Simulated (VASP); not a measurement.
# Ge (Fd-3m) in VASP: further runs, part 2 of 2

VASP 6.6.1. Earlier steps stand in the parts before.

## 3. Single point, PBE

INCAR reads:

```
PREC     = Accurate       # precision mode
ENCUT    = 520            # plane-wave cutoff, eV
EDIFF    = 1E-6           # SCF threshold, eV
ISMEAR   = 0              # smearing method
SIGMA    = 0.1            # smearing width, eV
LREAL    = F              # projectors in reciprocal space
LASPH    = T              # aspherical terms in the spheres
NELM     = 60             # most SCF steps
ALGO     = Normal         # electronic algorithm
ISIF     = 2              # what is computed and relaxed
LWAVE    = F              # write WAVECAR
LCHARG   = F              # write CHGCAR
GGA      = PE             # functional
NBANDS   = 36             # bands
```

KPOINTS reads:

```
regular mesh
0
Gamma
  10 10 8
```

POSCAR reads:

```
Ge
1.0
    2.8806361300      2.8806361300      0.0000000000
   -2.8806361300      2.8806361300      0.0000000000
    0.0000000000      0.0000000000      5.7612722600
Ge
4
Direct
    0.0000000000      0.0000000000      0.0000000000
    0.5000000000      0.5000000000      0.5000000000
    0.5000000000      0.0000000000      0.2500000000
    0.0000000000      0.5000000000      0.7500000000
```

Potentials or basis: VASP PAW PBE potentials, release 64 (Ge_d).

Run with:

```sh
$ cat potpaw_PBE.64/Ge_d/POTCAR > POTCAR
$ mpirun -np 1 vasp_std > vasp.out
```

OUTCAR:

```text
PREC = Accurate
   ENCUT = 520
   EDIFF = 1E-6
   ISMEAR = 0
   LREAL = F
   LASPH = T
   NELM = 60
   ISIF = 2
   GGA = PE

 ion  position               nearest neighbor table
   1  0.000  0.000  0.000-   3 2.49   4 2.49   4 2.49   3 2.49
   2  0.500  0.500  0.500-   3 2.49   4 2.49   3 2.49   4 2.49
   3  0.500  0.000  0.250-   1 2.49   2 2.49   2 2.49   1 2.49
   4  0.000  0.500  0.750-   1 2.49   2 2.49   1 2.49   2 2.49

  LATTYP: Found a simple tetragonal cell.
 ALAT       =     4.0738346833
 C/A-ratio  =     1.4142135624

  Lattice vectors:

 A1 = (   2.8806361300,   2.8806361300,   0.0000000000)
 A2 = (  -2.8806361300,   2.8806361300,   0.0000000000)
 A3 = (   0.0000000000,   0.0000000000,   5.7612722600)

Analysis of symmetry for initial positions (statically):
=====================================================================
 Subroutine PRICEL returns following result:

  LATTYP: Found a face centered cubic cell.
 ALAT       =     5.7612722600

  Lattice vectors:

 A1 = (   0.0000000000,  -2.8806361300,  -2.8806361300)
 A2 = (   2.8806361300,   0.0000000000,  -2.8806361300)
 A3 = (   2.8806361300,  -2.8806361300,  -0.0000000000)

   2 primitive cells build up your supercell.

 Routine SETGRP: Setting up the symmetry group for a
 simple tetragonal supercell.

 Subroutine GETGRP returns: Found 16 space group operations
 (whereof  8 operations were pure point group operations)
 out of a pool of 16 trial point group operations.

The static configuration has the point symmetry D_2d.
 The point group associated with its full space group is D_4h.

Analysis of symmetry for dynamics (positions and initial velocities):
=====================================================================
 Subroutine PRICEL returns following result:

  LATTYP: Found a face centered cubic cell.
 ALAT       =     5.7612722600

  Lattice vectors:

 A1 = (   0.0000000000,  -2.8806361300,  -2.8806361300)
 A2 = (   2.8806361300,   0.0000000000,  -2.8806361300)
 A3 = (   2.8806361300,  -2.8806361300,  -0.0000000000)

   2 primitive cells build up your supercell.

 Routine SETGRP: Setting up the symmetry group for a
 simple tetragonal supercell.

 Subroutine GETGRP returns: Found 16 space group operations
 (whereof  8 operations were pure point group operations)
 out of a pool of 16 trial point group operations.

The dynamic configuration has the point symmetry D_2d.
 The point group associated with its full space group is D_4h.

 Subroutine INISYM returns: Found 16 space group operations
 (whereof  8 operations are pure point group operations),
 and found     2 'primitive' translations

----------------------------------------------------------------------------------------

                                     Primitive cell

  volume of cell :      47.8074

  direct lattice vectors                    reciprocal lattice vectors
     0.000000000 -2.880636130 -2.880636130    -0.173572773 -0.173572773 -0.173572773
     2.880636130  0.000000000 -2.880636130     0.173572773  0.173572773 -0.173572773
[... 32 lines left out ...]
  Shift w.r.t. Gamma in fractional coordinates (k-lattice)
     0.000000000  0.000000000  0.000000000

 Subroutine IBZKPT returns following result:
 ===========================================

 Found    105 irreducible k-points:

 Following reciprocal coordinates:
            Coordinates               Weight
  0.000000  0.000000  0.000000      1.000000
  0.100000  0.000000  0.000000      4.000000
  0.200000  0.000000  0.000000      4.000000
  0.300000  0.000000  0.000000      4.000000
  0.400000  0.000000  0.000000      4.000000
  0.500000  0.000000  0.000000      2.000000
[... 16 lines left out ...]
  0.100000  0.000000  0.125000      8.000000
  0.200000  0.000000  0.125000      8.000000
 [... further k-points ...]
   k-points           NKPTS =    105   k-points in BZ     NKDIM =    105   number of bands    NBANDS=     36
   number of dos      NEDOS =    301   number of ions     NIONS =      4
   total plane-waves  NPLWV =  43200
   dimension x,y,z NGX =    30 NGY =   30 NGZ =   48
   dimension x,y,z NGXF=    60 NGYF=   60 NGZF=   96
   ions per type =               4
   NGX,Y,Z   is equivalent  to a cutoff of  12.24, 12.24, 13.85 a.u.
   NGXF,Y,Z  is equivalent  to a cutoff of  24.48, 24.48, 27.70 a.u.
 SYSTEM =  unknown system
   PREC   = accura    normal or accurate (medium, high low for compatibility)
   ISTART =      0    job   : 0-new  1-cont  2-samecut
   ICHARG =      2    charge: 1-file 2-atom 10-const
   ISPIN  =      1    spin polarized calculation?
   LNONCOLLINEAR =      F non collinear calculations
   LSORBIT =      F    spin-orbit coupling
   LASPH  =      T    aspherical Exc in radial PAW
   ENCUT  =  520.0 eV  38.22 Ry    6.18 a.u.   7.57  7.57 10.71*2*pi/ulx,y,z
   NELM   =     60;   NELMIN=  2; NELMDL= -5     # of ELM steps
   EDIFF  = 0.1E-05   stopping-criterion for ELM
   LREAL  =      F    real-space projection
   EDIFFG = 0.1E-04   stopping-criterion for IOM
   NSW    =      0    number of steps for IOM
   IBRION =     -1    ionic relax: 0-MD 1-quasi-New 2-CG
   NFREE  =      0    steps in history (QN), initial steepest desc. (CG)
   ISIF   =      2    stress and relaxation
   ISYM   =      2    0-nonsym 1-usesym 2-fastsym
   POTIM  = 0.5000    time-step for ionic-motion
   TEBEG  =    0.0;   TEEND  =   0.0 temperature during run
   PSTRESS=    0.0 pullay stress
   NELECT =      56.0000    total number of electrons
   NUPDOWN=      -1.0000    fix difference up-down
   EMIN   =  10.00;   EMAX   =-10.00  energy-range for DOS
   EFERMI =   0.00;   METHOD = LEGACY
   ISMEAR =     0;   SIGMA  =   0.10  broadening in eV -4-tet -1-fermi 0-gaus
   EFERMI_NEDOS =   21; number of points for ismear=-14 and -15
   IALGO  =     38    algorithm
   IMIX   =      4    mixing-type and parameters
     AMIX     =   0.40;   BMIX     =  1.00
     AMIX_MAG =   1.60;   BMIX_MAG =  1.00
  volume/ion in A,a.u.               =      23.90       161.31
  Fermi-wavevector in a.u.,A,eV,Ry     =   1.369712  2.588379 25.526021  1.876110
  Thomas-Fermi vector in A             =   2.495562
   LORBIT       =      0    0 simple, 1 ext, 2 COOP (PROOUT), +10 PAW based schemes
   GGA     = PE    functional components
   LHFCALC =     F    Hartree Fock is set to
   AEXX    =    0.0000 exact exchange contribution
   IVDW    =     0    specifies the selected vdW correction
   LEPSILON=     F    determine dielectric tensor
   LRPA    =     F    only Hartree local field effects (RPA)
 non-spin polarized calculation
 Gauss-broadening in eV      SIGMA  =   0.10
  energy-cutoff  :      520.00
  volume of cell :       95.61
 maximum number of plane-waves:      2616
   NGX = 15   NGY = 15   NGZ = 21

 number of electron      55.9999950 magnetization

 Free energy of the ion-electron system (eV)
  ---------------------------------------------------
  ext. energy  EPLUGINS =         0.00000000
  ---------------------------------------------------
  free energy    TOTEN  =       -18.07255692 eV

  energy without entropy =      -18.07180134  energy(sigma->0) =      -18.07217913

 E-fermi :   4.4729     XC(G=0):  -9.6697

 val. band max:        4.4218545516   @ k =   0.1000   0.0000   0.0000
 cond. band min:       4.4765826574   @ k =   0.0000   0.0000   0.0000
 fundamental gap:      0.0547281058
 Fermi energy:         4.4729486565

 k-point     1 :       0.0000    0.0000    0.0000
  band No.  band energies     occupation
      1     -20.2992      2.00000
      2     -20.2992      2.00000
      3     -20.2693      2.00000
      4     -20.2693      2.00000
      5     -20.2690      2.00000
      6     -20.2372      2.00000
[... 925 lines left out ...]
     35      11.1720      0.00000
     36      11.7443      0.00000

 [... further k-points ...]

------------------------ aborting loop because EDIFF is reached ----------------------------------------

  FORCE on cell =-STRESS in cart. coord.  units (eV):
  Direction    XX          YY          ZZ          XY          YZ          ZX
  --------------------------------------------------------------------------------------
  -------------------------------------------------------------------------------------
  Total       -0.0138618     -0.0138618     -0.0418866      0.0000000      0.0000000      0.0000000
  in kB       -0.2322763     -0.2322763     -0.7018765      0.0000000      0.0000000      0.0000000
  external PRESSURE =      -0.3888097 kB  Pullay stress =       0.0000000 kB

 VOLUME and BASIS-vectors are now :
 -----------------------------------------------------------------------------
  energy-cutoff  :      520.00
  volume of cell :       95.61
      direct lattice vectors                 reciprocal lattice vectors
     2.880636130  2.880636130  0.000000000     0.173572773  0.173572773  0.000000000
    -2.880636130  2.880636130  0.000000000    -0.173572773  0.173572773  0.000000000
     0.000000000  0.000000000  5.761272260     0.000000000  0.000000000  0.173572773

 POSITION                                       TOTAL-FORCE (eV/Angst)
 -----------------------------------------------------------------------------------
      0.00000      0.00000      0.00000         0.000000      0.000000     -0.000000
      0.00000      2.88064      2.88064         0.000000      0.000000     -0.000000
      1.44032      1.44032      1.44032        -0.000000     -0.000000      0.000000
     -1.44032      1.44032      4.32095        -0.000000     -0.000000     -0.000000
 -----------------------------------------------------------------------------------
    total drift:                               -0.000000      0.000000      0.000000

  FREE ENERGIE OF THE ION-ELECTRON SYSTEM (eV)
  ---------------------------------------------------
  free  energy   TOTEN  =       -18.0725569174 eV

  energy  without entropy=      -18.0718013373  energy(sigma->0) =      -18.07217913
```

Wall time 2.2 min (1 thread of AMD EPYC 9R45 (Zen 5), shared host); peak memory 0.34 GiB.

Results:

```
Free energy            : -18.0726 eV
Pressure               : 0.0 GPa
Band gap on the k mesh : zero (filled and empty bands touch)
```

Caveat: semilocal functionals underestimate gaps, so a narrow gap can read as zero.
